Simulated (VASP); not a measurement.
The system is MgSe.

```xyz
2
Lattice="0.0000 2.9735 3.0330 2.9735 0.0000 3.0330 2.9735 2.9735 0.0000" Properties=species:S:1:pos:R:3 pbc="T T T"
Mg    0.0000    0.0000    0.0000
Se    1.4868    1.4868    1.5165
```

This cell differs from its parent crystal: uniaxial z strain +2.0%.

Base run:

| Item | Value |
| --- | --- |
| Program | VASP 6.6.1 |
| Functional | PBE |
| Potentials or basis | VASP PAW PBE potentials, release 64 (Mg, Se) |
| Cutoff | 600 eV |
| k mesh | 8 × 8 × 8 |
| Occupations | fermi-dirac, width 0.02 eV |
| Spin | no spin polarisation |

Its results: band gap on the k mesh 2.53 eV; pressure 0.1 GPa.

Problem. The run is repeated on the same cell with these changes: functional from PBE to r2SCAN; cutoff from 600 eV to 660 eV; occupations from fermi-dirac, width 0.02 eV to gaussian, width 0.01 eV. What comes out?

Solution. Band gap on the k mesh 3.20 eV; pressure -1.2 GPa.

Caveats: the PAW data sets were made with another functional, which shifts forces and pressure a little (at least some runs).

Wall-clock times with 2 atoms in the input: PBE single point, 18 s; r2SCAN single point, 88 s. They ran on one MPI rank of Intel Xeon 6975P-C (Granite Rapids). Launch command: `mpirun -np 1 vasp_std > vasp.out`. Each time covers all that its run computed. The hosts were shared with other jobs.
